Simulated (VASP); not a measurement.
# ErC3 (Pm-3n) in VASP: single point with PBE

Aim: the single point of ErC3 with PBE.

Program: VASP 6.6.1. These are calculated values, not measurements. Logs are shortened: lines on timing, memory, paths and dates and some standing lists are left out, and cuts for length are marked.

**1. The cell of the first run**

The structure is cubic, space group Pm-3n (No. 223). Conventional cell: a = 4.479 Å, b = 4.479 Å, c = 4.479 Å, α = 90.00°, β = 90.00°, γ = 90.00°. Er (site symmetry m-3) has 12 C at 2.50 Å within 3.3 Å. Within 3.0 Å of C (site symmetry -4m2) lie 10 C at 2.24 to 2.74 Å and 4 Er at 2.50 Å.

The cell was generated, and may not be a known phase.

**2. Single point, PBE**

File INCAR:

```
SYSTEM = ErC3
  PREC = Accurate
  ENCUT = 600
  EDIFF = 1E-6
  ISMEAR = 0
  SIGMA = 0.2
  LREAL = .False.
  LASPH = .True.
  NELM = 200
  ALGO = Normal
  ISIF = 2
  LWAVE = .False.
  LCHARG = .False.
  GGA = PE
  NBANDS = 44
  GGA_COMPAT = .False.
  LMAXMIX = 6
```

File KPOINTS:

```
Automatic mesh
0
Gamma
  3 3 3
  0 0 0
```

File POSCAR:

```
ErC3
1.0
    4.4792858004      0.0000000000      0.0000000000
    0.0000000000      4.4792858004      0.0000000000
    0.0000000000      0.0000000000      4.4792858004
Er C
2 6
Direct
    0.0000000000      0.0000000000      0.0000000000
    0.5000000000      0.5000000000      0.5000000000
    0.2500000000      0.0000000000      0.5000000000
    0.5000000000      0.7500000000      0.0000000000
    0.7500000000      0.0000000000      0.5000000000
    0.5000000000      0.2500000000      0.0000000000
    0.0000000000      0.5000000000      0.7500000000
    0.0000000000      0.5000000000      0.2500000000
```

Potentials or basis: VASP PAW PBE potentials, release 64 (Er, C).

The run is started by

```bash
> cat potpaw_PBE.64/Er/POTCAR potpaw_PBE.64/C/POTCAR > POTCAR
> mpirun -np 1 vasp_std > vasp.out
```

OUTCAR:

```text
SYSTEM = ErC3
   PREC = Accurate
   ENCUT = 600
   EDIFF = 1E-6
   ISMEAR = 0
   LREAL = .False.
   LASPH = .True.
   NELM = 200
   ISIF = 2
   GGA = PE

 ion  position               nearest neighbor table
   1  0.000  0.000  0.000-   3 2.50   4 2.50   5 2.50   6 2.50   7 2.50   8 2.50   3 2.50   5 2.50
                             7 2.50   8 2.50   4 2.50   6 2.50
   2  0.500  0.500  0.500-   3 2.50   4 2.50   5 2.50   6 2.50   7 2.50   8 2.50   4 2.50   6 2.50
                             3 2.50   5 2.50   7 2.50   8 2.50
   3  0.250  0.000  0.500-   1 2.50   2 2.50   1 2.50   2 2.50
   4  0.500  0.750  0.000-   1 2.50   2 2.50   2 2.50   1 2.50
   5  0.750  0.000  0.500-   1 2.50   2 2.50   1 2.50   2 2.50
   6  0.500  0.250  0.000-   1 2.50   2 2.50   2 2.50   1 2.50
   7  0.000  0.500  0.750-   1 2.50   2 2.50   1 2.50   2 2.50
   8  0.000  0.500  0.250-   1 2.50   2 2.50   1 2.50   2 2.50

  LATTYP: Found a simple cubic cell.
 ALAT       =     4.4792858004

  Lattice vectors:

 A1 = (   4.4792858004,   0.0000000000,   0.0000000000)
 A2 = (   0.0000000000,   4.4792858004,   0.0000000000)
 A3 = (   0.0000000000,   0.0000000000,   4.4792858004)

Analysis of symmetry for initial positions (statically):
=====================================================================
 Subroutine PRICEL returns:
 Original cell was already a primitive cell.

 Routine SETGRP: Setting up the symmetry group for a
 simple cubic supercell.

 Subroutine GETGRP returns: Found 48 space group operations
 (whereof 24 operations were pure point group operations)
 out of a pool of 48 trial point group operations.

The static configuration has the point symmetry T_h .
 The point group associated with its full space group is O_h .

Analysis of symmetry for dynamics (positions and initial velocities):
=====================================================================
 Subroutine PRICEL returns:
 Original cell was already a primitive cell.

 Routine SETGRP: Setting up the symmetry group for a
 simple cubic supercell.

 Subroutine GETGRP returns: Found 48 space group operations
 (whereof 24 operations were pure point group operations)
 out of a pool of 48 trial point group operations.

The dynamic configuration has the point symmetry T_h .
 The point group associated with its full space group is O_h .

 Subroutine INISYM returns: Found 48 space group operations
 (whereof 24 operations are pure point group operations),
 and found     1 'primitive' translations

----------------------------------------------------------------------------------------

                                     Primitive cell

  volume of cell :      89.8724

  direct lattice vectors                    reciprocal lattice vectors
     4.479285800  0.000000000  0.000000000     0.223249876  0.000000000  0.000000000
     0.000000000  4.479285800  0.000000000     0.000000000  0.223249876  0.000000000
     0.000000000  0.000000000  4.479285800     0.000000000  0.000000000  0.223249876

  length of vectors
     4.479285800  4.479285800  4.479285800     0.223249876  0.223249876  0.223249876

  position of ions in fractional coordinates (direct lattice)
     0.000000000  0.000000000  0.000000000
     0.500000000  0.500000000  0.500000000
     0.250000000  0.000000000  0.500000000
     0.500000000  0.750000000  0.000000000
     0.750000000  0.000000000  0.500000000
     0.500000000  0.250000000  0.000000000
     0.000000000  0.500000000  0.750000000
     0.000000000  0.500000000  0.250000000

  ion indices of the primitive-cell ions
   primitive index   ion index
                 1           1
                 2           2
                 3           3
                 4           4
                 5           5
                 6           6
                 7           7
                 8           8

----------------------------------------------------------------------------------------

 KPOINTS: Automatic mesh

Automatic generation of k-mesh.
 Grid dimensions read from file:
 generate k-points for:    3    3    3

 Generating k-lattice:

  Cartesian coordinates                     Fractional coordinates (reciprocal lattice)
     0.074416625  0.000000000  0.000000000     0.333333333  0.000000000  0.000000000
     0.000000000  0.074416625  0.000000000     0.000000000  0.333333333  0.000000000
     0.000000000  0.000000000  0.074416625     0.000000000  0.000000000  0.333333333

  Length of vectors
     0.074416625  0.074416625  0.074416625

  Shift w.r.t. Gamma in fractional coordinates (k-lattice)
     0.000000000  0.000000000  0.000000000

 Subroutine IBZKPT returns following result:
 ===========================================

 Found      4 irreducible k-points:

 Following reciprocal coordinates:
            Coordinates               Weight
  0.000000  0.000000  0.000000      1.000000
  0.333333  0.000000  0.000000      6.000000
  0.333333  0.333333  0.000000     12.000000
  0.333333  0.333333  0.333333      8.000000
   k-points           NKPTS =      4   k-points in BZ     NKDIM =      4   number of bands    NBANDS=     44
   number of dos      NEDOS =    301   number of ions     NIONS =      8
   total plane-waves  NPLWV =  46656
   dimension x,y,z NGX =    36 NGY =   36 NGZ =   36
   dimension x,y,z NGXF=    72 NGYF=   72 NGZF=   72
   ions per type =               2   6
   NGX,Y,Z   is equivalent  to a cutoff of  13.36, 13.36, 13.36 a.u.
   NGXF,Y,Z  is equivalent  to a cutoff of  26.72, 26.72, 26.72 a.u.
 SYSTEM =  ErC3
   PREC   = accura    normal or accurate (medium, high low for compatibility)
   ISTART =      0    job   : 0-new  1-cont  2-samecut
   ICHARG =      2    charge: 1-file 2-atom 10-const
   ISPIN  =      1    spin polarized calculation?
   LNONCOLLINEAR =      F non collinear calculations
   LSORBIT =      F    spin-orbit coupling
   LASPH  =      T    aspherical Exc in radial PAW
   ENCUT  =  600.0 eV  44.10 Ry    6.64 a.u.   8.95  8.95  8.95*2*pi/ulx,y,z
   NELM   =    200;   NELMIN=  2; NELMDL= -5     # of ELM steps
   EDIFF  = 0.1E-05   stopping-criterion for ELM
   LREAL  =      F    real-space projection
   EDIFFG = 0.1E-04   stopping-criterion for IOM
   NSW    =      0    number of steps for IOM
   IBRION =     -1    ionic relax: 0-MD 1-quasi-New 2-CG
   NFREE  =      0    steps in history (QN), initial steepest desc. (CG)
   ISIF   =      2    stress and relaxation
   ISYM   =      2    0-nonsym 1-usesym 2-fastsym
   POTIM  = 0.5000    time-step for ionic-motion
   TEBEG  =    0.0;   TEEND  =   0.0 temperature during run
   PSTRESS=    0.0 pullay stress
   NELECT =      68.0000    total number of electrons
   NUPDOWN=      -1.0000    fix difference up-down
   EMIN   =  10.00;   EMAX   =-10.00  energy-range for DOS
   EFERMI =   0.00;   METHOD = LEGACY
   ISMEAR =     0;   SIGMA  =   0.20  broadening in eV -4-tet -1-fermi 0-gaus
   EFERMI_NEDOS =   21; number of points for ismear=-14 and -15
   IALGO  =     38    algorithm
   IMIX   =      4    mixing-type and parameters
     AMIX     =   0.40;   BMIX     =  1.00
     AMIX_MAG =   1.60;   BMIX_MAG =  1.00
  volume/ion in A,a.u.               =      11.23        75.81
  Fermi-wavevector in a.u.,A,eV,Ry     =   1.491772  2.819040 30.278171  2.225383
  Thomas-Fermi vector in A             =   2.604384
   LORBIT       =      0    0 simple, 1 ext, 2 COOP (PROOUT), +10 PAW based schemes
   GGA     = PE    functional components
   LHFCALC =     F    Hartree Fock is set to
   AEXX    =    0.0000 exact exchange contribution
   IVDW    =     0    specifies the selected vdW correction
   LEPSILON=     F    determine dielectric tensor
   LRPA    =     F    only Hartree local field effects (RPA)
 non-spin polarized calculation
 Gauss-broadening in eV      SIGMA  =   0.20
  energy-cutoff  :      600.00
  volume of cell :       89.87
 maximum number of plane-waves:      3013
 NGX is ok and might be reduce to    36

 number of electron      68.0000032 magnetization

 Free energy of the ion-electron system (eV)
  ---------------------------------------------------
  ext. energy  EPLUGINS =         0.00000000
  ---------------------------------------------------
  free energy    TOTEN  =       -45.21600142 eV

  energy without entropy =      -44.83812069  energy(sigma->0) =      -45.02706105

 E-fermi :   3.8902     XC(G=0): -12.1541

 val. band max:        3.8641780224   @ k =   0.3333   0.3333   0.0000
 cond. band min:       3.9741054879   @ k =   0.0000   0.0000   0.0000
 fundamental gap:      0.1099274655
 Fermi energy:         3.8902240787

 k-point     1 :       0.0000    0.0000    0.0000
  band No.  band energies     occupation
      1     -43.2332      2.00000
      2     -43.2102      2.00000
      3     -17.6617      2.00000
      4     -17.6617      2.00000
      5     -17.6617      2.00000
      6     -17.4025      2.00000
[... 36 lines left out ...]
     43       5.9284      0.00000
     44      10.1990      0.00000

 k-point     2 :       0.3333    0.0000    0.0000
  band No.  band energies     occupation
      1     -43.2268      2.00000
      2     -43.2153      2.00000
      3     -17.6897      2.00000
      4     -17.5924      2.00000
      5     -17.5924      2.00000
      6     -17.5661      2.00000
[... 36 lines left out ...]
     43       6.2619      0.00000
     44       7.8079      0.00000

 k-point     3 :       0.3333    0.3333    0.0000
  band No.  band energies     occupation
      1     -43.2233      2.00000
      2     -43.2175      2.00000
      3     -17.8078      2.00000
      4     -17.7512      2.00000
      5     -17.5539      2.00000
      6     -17.4889      2.00000
[... 36 lines left out ...]
     43       6.4000      0.00000
     44       7.5063      0.00000

 k-point     4 :       0.3333    0.3333    0.3333
  band No.  band energies     occupation
      1     -43.2212      2.00000
      2     -43.2183      2.00000
      3     -17.7581      2.00000
      4     -17.7049      2.00000
      5     -17.7049      2.00000
      6     -17.5076      2.00000
[... 36 lines left out ...]
     43       6.4652      0.00000
     44       7.3374      0.00000

------------------------ aborting loop because EDIFF is reached ----------------------------------------

  FORCE on cell =-STRESS in cart. coord.  units (eV):
  Direction    XX          YY          ZZ          XY          YZ          ZX
  --------------------------------------------------------------------------------------
  -------------------------------------------------------------------------------------
  Total       -6.8445699     -6.8445699     -6.8445699     -0.0000000      0.0000000      0.0000000
  in kB     -122.0198324   -122.0198324   -122.0198324     -0.0000000      0.0000000      0.0000000
  external PRESSURE =    -122.0198324 kB  Pullay stress =       0.0000000 kB

 VOLUME and BASIS-vectors are now :
 -----------------------------------------------------------------------------
  energy-cutoff  :      600.00
  volume of cell :       89.87
      direct lattice vectors                 reciprocal lattice vectors
     4.479285800  0.000000000  0.000000000     0.223249876  0.000000000  0.000000000
     0.000000000  4.479285800  0.000000000     0.000000000  0.223249876  0.000000000
     0.000000000  0.000000000  4.479285800     0.000000000  0.000000000  0.223249876

 POSITION                                       TOTAL-FORCE (eV/Angst)
 -----------------------------------------------------------------------------------
      0.00000      0.00000      0.00000         0.000000     -0.000000      0.000000
      2.23964      2.23964      2.23964         0.000000     -0.000000      0.000000
      1.11982      0.00000      2.23964         0.000000      0.000000      0.000000
      2.23964      3.35946      0.00000        -0.000000     -0.000000      0.000000
      3.35946      0.00000      2.23964        -0.000000      0.000000     -0.000000
      2.23964      1.11982      0.00000        -0.000000      0.000000     -0.000000
      0.00000      2.23964      3.35946         0.000000     -0.000000      0.000000
      0.00000      2.23964      1.11982         0.000000     -0.000000     -0.000000
 -----------------------------------------------------------------------------------
    total drift:                                0.000000      0.000000      0.000000

  FREE ENERGIE OF THE ION-ELECTRON SYSTEM (eV)
  ---------------------------------------------------
  free  energy   TOTEN  =       -45.2160014157 eV

  energy  without entropy=      -44.8381206878  energy(sigma->0) =      -45.02706105
```

It took 2.3 min on 1 thread of Intel Xeon 8481C, shared host; peak memory 0.22 GiB.

Results:

| Quantity | Value |
| --- | --- |
| Free energy | -45.2160 eV |
| Pressure | -12.2 GPa |
| Band gap on the k mesh | 0.05 eV |

Caveat: the k points lie up to 0.47 Å⁻¹ apart; the smearing spreads over this small gap; spin-orbit coupling is left out, which moves the levels of the heavy elements; an odd mesh through Γ misses points on the zone boundary, where band edges can lie; semilocal functionals describe open f shells poorly, which spoils levels, moments and volumes. Spin polarisation is off, so any magnetic state and its effect on volume and gap are missing.

The gap in the log of VASP goes by the Fermi energy; the results here count the filled bands.